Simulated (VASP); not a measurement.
# Si12O22F (a cell with a defect) in VASP: relaxation of the atoms with LDA

Aim: the relaxation of the atoms of Si12O22F (a cell with a defect) with LDA.

All numbers are computed with VASP 6.6.1; they aren't measurements. Logs are shortened: lines on timing, memory, paths and dates and some standing lists are left out, and cuts for length are marked.

### Step 1. The cell of the first run

The cell holds a defect, 35 atoms: a = 6.923 Å, b = 6.923 Å, c = 9.166 Å, α = 70.67°, β = 70.67°, γ = 69.96°.

### Step 2. Relaxation of the atoms, LDA, collinear spin

The input, INCAR:

```
SYSTEM = Si12O22F
PREC     = Accurate       ! precision mode
ENCUT    = 520            ! plane-wave cutoff, eV
EDIFF    = 1E-6           ! SCF threshold, eV
ISMEAR   = 0              ! smearing method
SIGMA    = 0.02           ! smearing width, eV
LREAL    = Auto         
LASPH    = .True.         ! aspherical terms in the spheres
NELM     = 150            ! most SCF steps
ALGO     = Normal         ! electronic algorithm
ISIF     = 2              ! what is computed and relaxed
LWAVE    = .False.        ! write WAVECAR
LCHARG   = .False.        ! write CHGCAR
ISPIN    = 2              ! spin polarisation
MAGMOM   = 0 0 0 0 0 0 0 0 0 0 0 0 0 0 0 0 0 0 0 0 0 0 0 0 0 0 0 0 0 0 0 0 0 0 1 ! initial moments
LORBIT   = 11             ! projections on sites
IBRION   = 2              ! ionic algorithm
NSW      = 80             ! ionic steps
EDIFFG   = -0.03          ! ionic threshold
KPAR     = 2            
NCORE    = 2
```

The input, KPOINTS:

```
regular mesh
0
Gamma
  2 2 2
  0 0 0
```

The input, POSCAR:

```
Si12O22F
1.0
   -2.2915000000      3.9689940000      5.1890000000
    4.5830000000      0.0000000000      5.1890000000
    4.5830000000      7.9379890000      0.0000000000
Si O F
12 22 1
Direct
    0.9428666900      0.3904666400      0.0285667000
    0.5571333400      0.1095333300      0.9452333400
    0.0000000000      0.0000000000      0.2762000000
    0.9428666900      0.3904666500      0.5285667000
    0.5571333400      0.1095333200      0.4452333500
   -0.0000000100      0.0000000100      0.7761999900
    0.4428666800      0.8904666600      0.2785666800
    0.0571333300      0.6095333300      0.1952333300
    0.5000000100      0.4999999900      0.5262000100
    0.4428666700      0.8904666600      0.7785666700
    0.0571333300      0.6095333400      0.6952333300
    0.5000000100      0.4999999900      0.0262000200
    0.0734500000      0.1688500000      0.1158750000
    0.9881166900      0.5875166400      0.0536417100
    0.3018833400      0.6070833300      0.1487583400
    0.4265500000      0.3311500000      0.9870250000
    0.5118833500      0.9124833200      0.0914583500
    0.1981166700      0.8929166600      0.3532416700
    0.9881166900      0.5875166500      0.5536417000
    0.3018833400      0.6070833300      0.6487583400
    0.4265500100      0.3311499900      0.4870250100
    0.5118833400      0.9124833300      0.5914583500
    0.5734500100      0.6688499900      0.3658750200
    0.4881166800      0.0875166600      0.3036416800
    0.8018833500      0.1070833200      0.3987583600
    0.9265500200      0.8311499800      0.2370250300
    0.0118833300      0.4124833400      0.3414583300
    0.6981166800      0.3929166500      0.6032416900
    0.5734500100      0.6688499900      0.8658750100
    0.4881166700      0.0875166600      0.8036416700
    0.8018833500      0.1070833200      0.8987583500
    0.9265500200      0.8311499800      0.7370250300
    0.0118833300      0.4124833400      0.8414583200
    0.6981166800      0.3929166500      0.1032416900
    0.0734500000      1.1688500000      0.6158749900
```

Potentials or basis: VASP PAW LDA potentials, release 64 (Si, O, F).

Started as:

```bash
$ cat potpaw_LDA.64/Si/POTCAR potpaw_LDA.64/O/POTCAR potpaw_LDA.64/F/POTCAR > POTCAR
$ mpirun -np 8 vasp_std > vasp.out
```

OUTCAR:

```text
SYSTEM = Si12O22F
   PREC = Accurate
   ENCUT = 520
   EDIFF = 1E-6
   ISMEAR = 0
   LREAL = Auto
   LASPH = .True.
   NELM = 150
   ISIF = 2
   ISPIN = 2
   LORBIT = 11
   IBRION = 2
   NSW = 80
   EDIFFG = -0.03

 ion  position               nearest neighbor table
   1  0.943  0.390  0.029-  13 1.59  33 1.59  34 1.60  14 1.60   3 2.90   8 2.90  12 2.90  11 2.90

   2  0.557  0.110  0.945-  16 1.59  30 1.59  31 1.60  17 1.60   6 2.90  12 2.90  10 2.90   7 2.90

   3  0.000  0.000  0.276-  18 1.59  25 1.59  26 1.60  13 1.60   1 2.90   5 2.90   7 2.90   8 2.90

   4  0.943  0.390  0.529-  35 1.59  27 1.59  19 1.60  28 1.60   6 2.90  11 2.90   9 2.90   8 2.90

   5  0.557  0.110  0.445-  24 1.59  21 1.59  22 1.60  25 1.60   7 2.90   3 2.90  10 2.90   9 2.90

   6  1.000  0.000  0.776-  31 1.59  32 1.60  35 1.60   4 2.90   2 2.90  11 2.90  10 2.90
   7  0.443  0.890  0.279-  23 1.59  17 1.59  24 1.60  18 1.60   5 2.90   3 2.90   9 2.90   2 2.90

   8  0.057  0.610  0.195-  14 1.59  26 1.59  27 1.60  15 1.60   1 2.90  12 2.90   3 2.90   4 2.90

   9  0.500  0.500  0.526-  20 1.59  28 1.59  23 1.60  21 1.60   5 2.90   7 2.90  11 2.90   4 2.90

  10  0.443  0.890  0.779-  22 1.59  29 1.59  30 1.60   5 2.90   6 2.90   2 2.90  12 2.90
  11  0.057  0.610  0.695-  19 1.59  32 1.59  33 1.60  20 1.60   4 2.90   6 2.90   9 2.90   1 2.90

  12  0.500  0.500  0.026-  15 1.59  34 1.59  16 1.60  29 1.60   8 2.90   1 2.90   2 2.90  10 2.90

  13  0.073  0.169  0.116-   1 1.59   3 1.60
  14  0.988  0.588  0.054-   8 1.59   1 1.60
  15  0.302  0.607  0.149-  12 1.59   8 1.60
  16  0.427  0.331  0.987-   2 1.59  12 1.60
  17  0.512  0.912  0.091-   7 1.59   2 1.60
  18  0.198  0.893  0.353-   3 1.59   7 1.60
[... 15 lines left out ...]
  34  0.698  0.393  0.103-  12 1.59   1 1.60
  35  0.073  0.169  0.616-   4 1.59   6 1.60

  LATTYP: Found a base centered monoclinic cell.
 ALAT       =    11.3449005999
 B/A-ratio  =     0.6996966230
 C/A-ratio  =     0.8079401003
 COS(beta)  =    -0.4039700120

  Lattice vectors:

 A1 = (   2.2915000000,  -3.9689940000,  -5.1890000000)
 A2 = (  -4.5830000000,   0.0000000000,  -5.1890000000)
 A3 = (   4.5830000000,   7.9379890000,   0.0000000000)

Analysis of symmetry for initial positions (statically):
=====================================================================
 Subroutine PRICEL returns:
 Original cell was already a primitive cell.

 Routine SETGRP: Setting up the symmetry group for a
 base centered monoclinic supercell.
[... 235 lines left out ...]

  FORCE on cell =-STRESS in cart. coord.  units (eV):
  Direction    XX          YY          ZZ          XY          YZ          ZX
  --------------------------------------------------------------------------------------
  -------------------------------------------------------------------------------------
  Total       36.8139760     40.1843460     36.4916429     -0.1001718     -6.2399535      2.5185573
  in kB      156.2245579    170.5271306    154.8566984     -0.4250913    -26.4799971     10.6878022
  external PRESSURE =     160.5361290 kB  Pullay stress =       0.0000000 kB
[... 192 lines left out ...]
  FREE ENERGIE OF THE ION-ELECTRON SYSTEM (eV)
  ---------------------------------------------------
  free  energy   TOTEN  =      -291.6389291913 eV

  energy  without entropy=     -291.6389291913  energy(sigma->0) =     -291.63892919

[... ionic steps 4 to 63 ...]

--------------------------------------- Ionic step       64  -------------------------------------------

 number of electron     187.0000010 magnetization      -0.0003705

------------------------ aborting loop because EDIFF is reached ----------------------------------------
[... 133 lines left out ...]
--------------------------------------- Ionic step       66  -------------------------------------------

 number of electron     187.0000009 magnetization      -0.0000873

 Free energy of the ion-electron system (eV)
  ---------------------------------------------------
  ext. energy  EPLUGINS =         0.00000000
  ---------------------------------------------------
  free energy    TOTEN  =      -293.18499273 eV

  energy without entropy =     -293.18418286  energy(sigma->0) =     -293.18458780

 E-fermi :   6.8875     XC(G=0): -10.7624

 val. band max:        6.8609666335   @ k =   0.0000   0.0000   0.5000
 cond. band min:       6.9104643624   @ k =   0.5000   0.5000   0.5000
 fundamental gap:      0.0494977289
 Fermi energy:         6.8874790455

 spin component 1

 k-point     1 :       0.0000    0.0000    0.0000
  band No.  band energies     occupation
      1     -20.3116      1.00000
      2     -17.0941      1.00000
      3     -16.4360      1.00000
      4     -16.2928      1.00000
      5     -16.1468      1.00000
      6     -15.9432      1.00000
[... 853 lines left out ...]
    104      11.7415      0.00000
    105      11.8483      0.00000
 Fermi energy:         6.8874790455

 spin component 2

 k-point     1 :       0.0000    0.0000    0.0000
  band No.  band energies     occupation
      1     -20.3116      1.00000
      2     -17.0941      1.00000
      3     -16.4360      1.00000
      4     -16.2928      1.00000
      5     -16.1468      1.00000
      6     -15.9432      1.00000
[... 853 lines left out ...]
    104      11.7415      0.00000
    105      11.8483      0.00000
 [bands above 105 left out]

------------------------ aborting loop because EDIFF is reached ----------------------------------------

  FORCE on cell =-STRESS in cart. coord.  units (eV):
  Direction    XX          YY          ZZ          XY          YZ          ZX
  --------------------------------------------------------------------------------------
  -------------------------------------------------------------------------------------
  Total       17.7526790     17.8128175     19.1662802      1.3445734     -4.5169219     -0.1941242
  in kB       75.3356395     75.5908448     81.3344272      5.7058598    -19.1681041     -0.8237893
  external PRESSURE =      77.4203039 kB  Pullay stress =       0.0000000 kB
[... 50 lines left out ...]
  FREE ENERGIE OF THE ION-ELECTRON SYSTEM (eV)
  ---------------------------------------------------
  free  energy   TOTEN  =      -293.1849927310 eV

  energy  without entropy=     -293.1841828632  energy(sigma->0) =     -293.18458780

 reached required accuracy - stopping structural energy minimisation

 total charge

# of ion       s       p       d       tot
------------------------------------------
    1        0.671   1.061   0.000   1.732
    2        0.663   1.028   0.000   1.691
    3        0.671   1.054   0.000   1.725
    4        0.667   1.039   0.000   1.706
    5        0.672   1.056   0.000   1.728
    6        0.765   0.850   0.000   1.616
[... 27 lines left out ...]
   34        1.547   3.702   0.000   5.249
   35        1.740   4.409   0.000   6.148
--------------------------------------------------
tot         43.982  97.673   0.000 141.655

 magnetization (x)

# of ion       s       p       d       tot
------------------------------------------
    1       -0.000  -0.000   0.000  -0.000
    2       -0.000  -0.000   0.000  -0.000
    3       -0.000  -0.000   0.000  -0.000
    4       -0.000  -0.000   0.000  -0.000
    5        0.000   0.000   0.000   0.000
    6       -0.000  -0.000   0.000  -0.000
[... 27 lines left out ...]
   34       -0.000   0.000   0.000   0.000
   35       -0.000   0.000   0.000   0.000
--------------------------------------------------
tot         -0.000  -0.000   0.000  -0.000
```

CONTCAR:

```text
Si12O22F
   1.00000000000000
    -2.2915000000000001    3.9689939999999999    5.1890000000000001
     4.5830000000000002    0.0000000000000000    5.1890000000000001
     4.5830000000000002    7.9379890000000000    0.0000000000000000
  Si              O               F
    12    22     1
Direct
     0.9429018284027080    0.3793334195959194    0.0235084353998792
     0.5591781652181197    0.1131753314574329    0.9324589341718714
     0.0017051743093392    0.9941944783478291    0.2795903302470524
     0.9435075213680754    0.3988045277594316    0.5323659199358419
     0.5580558173008877    0.1169237212103210    0.4362532072423650
     0.0219383681683172    0.9246772282110866    0.8705684883976539
[... 27 lines left out ...]
     0.6934597880436584    0.4057763621298460    0.0895821987409421
     0.0852378191319352    0.1803149968524519    0.6126260165890909

  0.00000000E+00  0.00000000E+00  0.00000000E+00
  0.00000000E+00  0.00000000E+00  0.00000000E+00
  0.00000000E+00  0.00000000E+00  0.00000000E+00
  0.00000000E+00  0.00000000E+00  0.00000000E+00
  0.00000000E+00  0.00000000E+00  0.00000000E+00
  0.00000000E+00  0.00000000E+00  0.00000000E+00
[... 27 lines left out ...]
  0.00000000E+00  0.00000000E+00  0.00000000E+00
  0.00000000E+00  0.00000000E+00  0.00000000E+00
```

Run time: 52 min. Hardware: 8 MPI ranks of Intel Xeon 6975P-C (Granite Rapids), shared host; peak memory 0.29 GiB.

Results:

```yaml
Free_energy: -293.1850 eV
Energy_gained_by_relaxing: 91.1 meV/atom
Ionic_steps: 66
Pressure_after_relaxing: 7.7 GPa
Largest_force_after_relaxing: 0.026 eV/Å
Net_moment: 0.00 μB per cell
Valence_electrons_inside_the_program's_atomic_spheres: Si 1.73, 1.69, 1.71, 1.62, 1.72, 1.66 (each value once); O 5.23, 5.24, 5.22, 5.21, 5.19, 5.20, 5.25 (each value once); F 6.15
```

Forces on the atoms (eV/Å):
```
Si  -0.001  0.015  0.007
Si  -0.006  0.002  0.015
Si   0.000 -0.013  0.010
Si   0.010  0.003 -0.008
Si   0.002 -0.016 -0.005
Si   0.006 -0.020  0.004
Si   0.003  0.004  0.003
Si   0.009 -0.007 -0.003
Si   0.001  0.000 -0.008
Si  -0.003  0.020  0.006
Si   0.001  0.001  0.009
Si  -0.003 -0.008  0.000
O   -0.010  0.020  0.012
O   -0.012  0.005 -0.011
O    0.004 -0.010  0.008
O    0.001 -0.003 -0.014
O    0.003 -0.022 -0.007
O    0.011 -0.002 -0.004
O   -0.002  0.013 -0.009
O   -0.011 -0.017 -0.007
O   -0.002  0.004  0.015
O   -0.006 -0.010 -0.009
O   -0.010  0.006 -0.014
O   -0.003 -0.013  0.005
O   -0.010  0.004  0.000
O    0.011  0.021 -0.003
O    0.011  0.012  0.002
O   -0.005 -0.011 -0.001
O   -0.003 -0.009 -0.001
O    0.016 -0.003  0.002
O   -0.015  0.004  0.004
O   -0.005  0.016 -0.001
O    0.011  0.010  0.001
O    0.002 -0.011  0.000
F    0.003  0.013  0.001
```

The path:
```
step  energy change (eV)  largest force (eV/Å)  pressure (GPa)
   1              0.0000                7.2618           16.05
   3             -1.6430                2.4867           12.31
   5             -2.0165                1.2199            9.97
   7             -2.1570                0.9019            8.82
   9             -2.2383                0.9510            8.22
  11             -2.3877                1.3528            6.98
  13             -2.4938                1.0109            6.37
  15             -2.6065                1.1528            6.82
  17             -2.7455                1.0138            7.51
  19             -2.8755                0.7559            7.78
  21             -2.9629                0.5677            7.82
  23             -3.0330                0.5779            7.62
  25             -3.0810                0.4237            7.27
  27             -3.1147                0.3232            7.25
  29             -3.1340                0.3062            7.60
  31             -3.1456                0.2051            7.86
  33             -3.1553                0.2052            7.92
  35             -3.1625                0.1601            7.88
  37             -3.1682                0.1660            7.79
  39             -3.1718                0.1208            7.66
  41             -3.1754                0.1225            7.56
  43             -3.1779                0.0934            7.58
  45             -3.1799                0.1010            7.68
  47             -3.1819                0.0696            7.77
  49             -3.1834                0.1047            7.77
  51             -3.1848                0.0626            7.76
  53             -3.1850                0.0785            7.75
  55             -3.1861                0.0607            7.75
  57             -3.1869                0.0565            7.78
  59             -3.1876                0.0526            7.81
  61             -3.1880                0.0443            7.81
  63             -3.1884                0.0492            7.80
  65             -3.1888                0.0431            7.76
  66             -3.1891                0.0257            7.74
```

Final structure:
```
CELL_PARAMETERS angstrom
-2.29150 3.96899 5.18900
4.58300 0.00000 5.18900
4.58300 7.93799 0.00000
ATOMIC_POSITIONS crystal
Si 0.94290 0.37933 0.02351
Si 0.55918 0.11318 0.93246
Si 0.00171 0.99419 0.27959
Si 0.94351 0.39880 0.53237
Si 0.55806 0.11692 0.43625
Si 0.02194 0.92468 0.87057
Si 0.45471 0.89110 0.26827
Si 0.05521 0.60445 0.20014
Si 0.50607 0.50189 0.52254
Si 0.39678 0.91345 0.76781
Si 0.06339 0.61663 0.69780
Si 0.48871 0.50680 0.01862
O 0.06827 0.14981 0.10714
O 0.98568 0.57055 0.06207
O 0.29983 0.60441 0.15388
O 0.41860 0.33197 0.98176
O 0.52594 0.90836 0.08028
O 0.20718 0.89753 0.34977
O 0.98055 0.60150 0.55809
O 0.31043 0.61032 0.64731
O 0.42516 0.34073 0.47826
O 0.50775 0.91934 0.58042
O 0.58329 0.66690 0.35894
O 0.49630 0.09478 0.28965
O 0.80434 0.11366 0.39782
O 0.91883 0.82085 0.25198
O 0.02195 0.40245 0.34725
O 0.70169 0.39065 0.60576
O 0.52909 0.68605 0.85706
O 0.46834 0.09617 0.79823
O 0.80382 0.12054 0.89283
O 0.94715 0.82676 0.76083
O 0.02684 0.40625 0.83529
O 0.69346 0.40578 0.08958
F 0.08524 0.18032 0.61263
```

Caveat: the k points lie up to 0.50 Å⁻¹ apart.
